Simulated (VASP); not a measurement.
**Si6GeO16 (a cell with a defect): single point with PBE**

System: Si6GeO16 (a cell with a defect).

```
Si Ge O
1.0
     0.00000    5.08139    7.09441
     5.08139    0.00000    7.09441
     5.08139    5.08139    0.00000
Si Ge O
6 1 16
Direct
  0.26334 0.23092 0.46860
  0.74161 0.77115 0.92344
  0.57147 0.17790 0.61633
  0.42752 0.83327 0.37532
  0.92129 0.32004 0.88402
  0.98527 0.00001 0.32786
  0.51290 0.49122 0.78425
  0.13939 0.24426 0.71676
  0.55383 0.82624 0.13733
  0.45560 0.32747 0.78152
  0.96898 0.83191 0.33515
  0.42616 0.27904 0.45163
  0.92804 0.76384 0.90725
  0.19249 0.91892 0.39463
  0.78120 0.29722 0.81806
  0.98085 0.16864 0.10539
  0.55296 0.59559 0.50659
  0.42311 0.97505 0.47129
  0.79534 0.55976 0.89430
  0.36438 0.65691 0.94478
  0.78372 0.16020 0.48934
  0.12739 0.35835 0.30334
  0.59910 0.96140 0.74511
```

| Quantity | Value |
| --- | --- |
| Program | VASP 6.6.1 |
| Task | single point |
| Functional | PBE |
| Potentials or basis | VASP PAW PBE potentials, release 64 (Si, Ge_d, O) |
| Cutoff | 520 eV |
| k mesh | 1 × 1 × 1, shifted |
| Occupations | fermi-dirac, width 0.01 eV |
| Spin | no spin polarisation |

```json
{"Largest force": "0.171 eV/Å"}
```

Forces in eV/Å, atoms in the order of the input:
```
Si   0.043  0.146  0.015
Si   0.007 -0.078 -0.143
Si  -0.011 -0.010 -0.005
Si  -0.004 -0.017  0.012
Si  -0.008  0.034  0.025
Si   0.073  0.020  0.153
Ge  -0.011 -0.021 -0.023
O   -0.039 -0.028  0.011
O   -0.015  0.002  0.010
O    0.045  0.007  0.043
O   -0.072  0.002 -0.122
O    0.010 -0.008 -0.022
O   -0.024  0.071  0.120
O   -0.009 -0.017 -0.014
O    0.020 -0.029 -0.036
O    0.019  0.020 -0.031
O   -0.006  0.057 -0.029
O    0.027 -0.020  0.015
O    0.012  0.013  0.018
O   -0.001 -0.004 -0.001
O   -0.021  0.004  0.015
O   -0.027 -0.150 -0.004
O   -0.008  0.007 -0.007
```

Levels at points of the mesh, in eV from the Fermi level:
```
           k point  band 66  band 67  band 68  band 69  band 70  band 71  band 72  band 73
(0.25, 0.25, 0.25)    -0.59    -0.49    -0.41    -0.34     3.57     5.20     6.11     6.48
```

Wall time 6.4 min on 1 thread of Intel(R) Xeon(R) Processor (Emerald Rapids), with other jobs on the host, peak memory 0.63 GiB.

Caveat: the cell carries a net charge on a neutralising background, which shifts energy and pressure; the cell is charged against a uniform background, so pressure and absolute levels hang on convention.
